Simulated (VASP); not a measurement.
# Te3MoPt (R-3m) in VASP: a series of runs, part 2 of 2

VASP 6.6.1. The steps go on from the part before.

## (3) Single point, PBE

This run uses another cell than the first one, of 28.78 Å³/atom.

INCAR

```
PREC = Accurate ; ENCUT = 520
EDIFF = 1E-6 ; ISMEAR = 0
SIGMA = 0.1 ; LREAL = F
LASPH = T ; NELM = 100
ALGO = Normal ; ISIF = 2
LWAVE = F ; LCHARG = F
GGA = PE ; NBANDS = 29
```

KPOINTS

```
regular mesh
0
Gamma
  3 3 3
```

POSCAR

```
Te3MoPt
1.0
    3.2181674300      1.8580098300      4.0108421100
   -3.2181674300      1.8580098300      4.0108421100
    0.0000000000     -3.7160196600      4.0108421100
Te Mo Pt
3 1 1
Direct
    0.5000000000      0.5000000000      0.0000000000
    0.0000000000      0.5000000000      0.5000000000
    0.5000000000      0.0000000000      0.5000000000
    0.5000000000      0.5000000000      0.5000000000
    0.0000000000      0.0000000000      0.0000000000
```

Potentials or basis: VASP PAW PBE potentials, release 64 (Te, Mo_sv, Pt).

Command:

```bash
$ cat potpaw_PBE.64/Te/POTCAR potpaw_PBE.64/Mo_sv/POTCAR potpaw_PBE.64/Pt/POTCAR > POTCAR
$ mpirun -np 1 vasp_std > vasp.out
```

OUTCAR:

```text
PREC = Accurate
   ENCUT = 520
   EDIFF = 1E-6
   ISMEAR = 0
   LREAL = F
   LASPH = T
   NELM = 100
   ISIF = 2
   GGA = PE

 ion  position               nearest neighbor table
   1  0.500  0.500  0.000-   4 2.73   4 2.73   3 3.22   2 3.22   3 3.22   2 3.22   5 3.22   5 3.22

   2  0.000  0.500  0.500-   4 2.73   4 2.73   5 3.22   5 3.22   1 3.22   1 3.22   3 3.22   3 3.22

   3  0.500  0.000  0.500-   4 2.73   4 2.73   5 3.22   1 3.22   1 3.22   5 3.22   2 3.22   2 3.22

   4  0.500  0.500  0.500-   1 2.73   1 2.73   3 2.73   2 2.73   3 2.73   2 2.73
   5  0.000  0.000  0.000-   2 3.22   3 3.22   2 3.22   3 3.22   1 3.22   1 3.22

  LATTYP: Found a trigonal (rhomboedric) cell.
 ALAT       =     5.4676920695
 COS(alpha) =     0.3071500815

  Lattice vectors:

 A1 = (   3.2181674300,   1.8580098300,   4.0108421100)
 A2 = (  -3.2181674300,   1.8580098300,   4.0108421100)
 A3 = (   0.0000000000,  -3.7160196600,   4.0108421100)

Analysis of symmetry for initial positions (statically):
=====================================================================
 Subroutine PRICEL returns:
 Original cell was already a primitive cell.

 Routine SETGRP: Setting up the symmetry group for a
 trigonal (rhombohedral) supercell.

 Subroutine GETGRP returns: Found 12 space group operations
 (whereof 12 operations were pure point group operations)
 out of a pool of 12 trial point group operations.

The static configuration has the point symmetry D_3d.

Analysis of symmetry for dynamics (positions and initial velocities):
=====================================================================
 Subroutine PRICEL returns:
 Original cell was already a primitive cell.

 Routine SETGRP: Setting up the symmetry group for a
 trigonal (rhombohedral) supercell.

 Subroutine GETGRP returns: Found 12 space group operations
 (whereof 12 operations were pure point group operations)
 out of a pool of 12 trial point group operations.

The dynamic configuration has the point symmetry D_3d.

 Subroutine INISYM returns: Found 12 space group operations
 (whereof 12 operations are pure point group operations),
 and found     1 'primitive' translations

----------------------------------------------------------------------------------------

                                     Primitive cell

  volume of cell :     143.8943

  direct lattice vectors                    reciprocal lattice vectors
     3.218167430  1.858009830  4.010842110     0.155367926  0.089701714  0.083108067
    -3.218167430  1.858009830  4.010842110    -0.155367926  0.089701714  0.083108067
     0.000000000 -3.716019660  4.010842110     0.000000000 -0.179403428  0.083108067

  length of vectors
     5.467692070  5.467692070  5.467692067     0.197718337  0.197718337  0.197718337

  position of ions in fractional coordinates (direct lattice)
     0.500000000  0.500000000  0.000000000
     0.000000000  0.500000000  0.500000000
     0.500000000  0.000000000  0.500000000
     0.500000000  0.500000000  0.500000000
     0.000000000  0.000000000  0.000000000

  ion indices of the primitive-cell ions
   primitive index   ion index
                 1           1
                 2           2
                 3           3
                 4           4
[... 24 lines left out ...]
 ===========================================

 Found      6 irreducible k-points:

 Following reciprocal coordinates:
            Coordinates               Weight
  0.000000  0.000000  0.000000      1.000000
  0.333333  0.000000  0.000000      6.000000
  0.333333  0.333333  0.000000      6.000000
 -0.333333  0.333333  0.000000      6.000000
  0.333333  0.333333  0.333333      2.000000
 -0.333333  0.333333  0.333333      6.000000
   k-points           NKPTS =      6   k-points in BZ     NKDIM =      6   number of bands    NBANDS=     29
   number of dos      NEDOS =    301   number of ions     NIONS =      5
   total plane-waves  NPLWV =  74088
   dimension x,y,z NGX =    42 NGY =   42 NGZ =   42
   dimension x,y,z NGXF=    84 NGYF=   84 NGZF=   84
   ions per type =               3   1   1
   NGX,Y,Z   is equivalent  to a cutoff of  12.77, 12.77, 12.77 a.u.
   NGXF,Y,Z  is equivalent  to a cutoff of  25.54, 25.54, 25.54 a.u.
 SYSTEM =  unknown system
   PREC   = accura    normal or accurate (medium, high low for compatibility)
   ISTART =      0    job   : 0-new  1-cont  2-samecut
   ICHARG =      2    charge: 1-file 2-atom 10-const
   ISPIN  =      1    spin polarized calculation?
   LNONCOLLINEAR =      F non collinear calculations
   LSORBIT =      F    spin-orbit coupling
   LASPH  =      T    aspherical Exc in radial PAW
   ENCUT  =  520.0 eV  38.22 Ry    6.18 a.u.  10.17 10.17 10.17*2*pi/ulx,y,z
   NELM   =    100;   NELMIN=  2; NELMDL= -5     # of ELM steps
   EDIFF  = 0.1E-05   stopping-criterion for ELM
   LREAL  =      F    real-space projection
   EDIFFG = 0.1E-04   stopping-criterion for IOM
   NSW    =      0    number of steps for IOM
   IBRION =     -1    ionic relax: 0-MD 1-quasi-New 2-CG
   NFREE  =      0    steps in history (QN), initial steepest desc. (CG)
   ISIF   =      2    stress and relaxation
   ISYM   =      2    0-nonsym 1-usesym 2-fastsym
   POTIM  = 0.5000    time-step for ionic-motion
   TEBEG  =    0.0;   TEEND  =   0.0 temperature during run
   PSTRESS=    0.0 pullay stress
   NELECT =      42.0000    total number of electrons
   NUPDOWN=      -1.0000    fix difference up-down
   EMIN   =  10.00;   EMAX   =-10.00  energy-range for DOS
   EFERMI =   0.00;   METHOD = LEGACY
   ISMEAR =     0;   SIGMA  =   0.10  broadening in eV -4-tet -1-fermi 0-gaus
   EFERMI_NEDOS =   21; number of points for ismear=-14 and -15
   IALGO  =     38    algorithm
   IMIX   =      4    mixing-type and parameters
     AMIX     =   0.40;   BMIX     =  1.00
     AMIX_MAG =   1.60;   BMIX_MAG =  1.00
  volume/ion in A,a.u.               =      28.78       194.21
  Fermi-wavevector in a.u.,A,eV,Ry     =   1.085951  2.052149 16.045200  1.179289
  Thomas-Fermi vector in A             =   2.222076
   LORBIT       =      0    0 simple, 1 ext, 2 COOP (PROOUT), +10 PAW based schemes
   GGA     = PE    functional components
   LHFCALC =     F    Hartree Fock is set to
   AEXX    =    0.0000 exact exchange contribution
   IVDW    =     0    specifies the selected vdW correction
   LEPSILON=     F    determine dielectric tensor
   LRPA    =     F    only Hartree local field effects (RPA)
 non-spin polarized calculation
 Gauss-broadening in eV      SIGMA  =   0.10
  energy-cutoff  :      520.00
  volume of cell :      143.89
 maximum number of plane-waves:      3884
 NGX is ok and might be reduce to    42

 number of electron      42.0000004 magnetization

 Free energy of the ion-electron system (eV)
  ---------------------------------------------------
  ext. energy  EPLUGINS =         0.00000000
  ---------------------------------------------------
  free energy    TOTEN  =       -22.29858507 eV

  energy without entropy =      -22.25080931  energy(sigma->0) =      -22.27469719

 E-fermi :   6.2940     XC(G=0):  -9.7108

 val. band max:        6.2594886619   @ k =  -0.3333   0.3333   0.3333
 cond. band min:       6.3131284733   @ k =   0.0000   0.0000   0.0000
 fundamental gap:      0.0536398114
 Fermi energy:         6.2940098570

 k-point     1 :       0.0000    0.0000    0.0000
  band No.  band energies     occupation
      1     -54.8742      2.00000
      2     -29.1658      2.00000
      3     -28.9448      2.00000
      4     -28.9448      2.00000
      5      -7.2004      2.00000
      6      -4.6076      2.00000
[... 181 lines left out ...]
     28       9.9785      0.00000
     29      12.0725      0.00000

------------------------ aborting loop because EDIFF is reached ----------------------------------------

  FORCE on cell =-STRESS in cart. coord.  units (eV):
  Direction    XX          YY          ZZ          XY          YZ          ZX
  --------------------------------------------------------------------------------------
  -------------------------------------------------------------------------------------
  Total       -2.9975906     -2.9975906     -2.5008056      0.0000000      0.0000000      0.0000000
  in kB      -33.3763957    -33.3763957    -27.8449899      0.0000000      0.0000000      0.0000000
  external PRESSURE =     -31.5325938 kB  Pullay stress =       0.0000000 kB

 VOLUME and BASIS-vectors are now :
 -----------------------------------------------------------------------------
  energy-cutoff  :      520.00
  volume of cell :      143.89
      direct lattice vectors                 reciprocal lattice vectors
     3.218167430  1.858009830  4.010842110     0.155367926  0.089701714  0.083108067
    -3.218167430  1.858009830  4.010842110    -0.155367926  0.089701714  0.083108067
     0.000000000 -3.716019660  4.010842110     0.000000000 -0.179403428  0.083108067

 POSITION                                       TOTAL-FORCE (eV/Angst)
 -----------------------------------------------------------------------------------
      0.00000      1.85801      4.01084        -0.000000      0.000000      0.000000
     -1.60908     -0.92900      4.01084        -0.000000      0.000000     -0.000000
      1.60908     -0.92900      4.01084        -0.000000     -0.000000      0.000000
      0.00000      0.00000      6.01626         0.000000     -0.000000     -0.000000
      0.00000      0.00000      0.00000        -0.000000     -0.000000      0.000000
 -----------------------------------------------------------------------------------
    total drift:                                0.000000      0.000000     -0.000000

  FREE ENERGIE OF THE ION-ELECTRON SYSTEM (eV)
  ---------------------------------------------------
  free  energy   TOTEN  =       -22.2985850710 eV

  energy  without entropy=      -22.2508093132  energy(sigma->0) =      -22.27469719
```

stdout:

```text
POSCAR found type information on POSCAR TeMoPt
 POSCAR found :  3 types and       5 ions
 scaLAPACK will be used
 LDA part: xc-table for (Slater+PW92), standard interpolation
 POSCAR, INCAR and KPOINTS ok, starting setup
 FFT: planning ... GRIDC
 FFT: planning ... GRID_SOFT
 FFT: planning ... GRID
 WAVECAR not read
 entering main loop
```

Run time: 27 s. Hardware: 1 thread of Intel Xeon Platinum 8488C (Sapphire Rapids), shared host; peak memory 0.25 GiB.

Results:

```yaml
Free_energy: -22.2986 eV
Pressure: -3.2 GPa
Band_gap_on_the_k_mesh: zero (bands 21 and 22 overlap by 0.22 eV)
```

Caveat: the k points lie up to 0.41 Å⁻¹ apart; spin-orbit coupling is left out, which moves the levels of the heavy elements.

The gap in the log of VASP goes by the Fermi energy; the results here count the filled bands.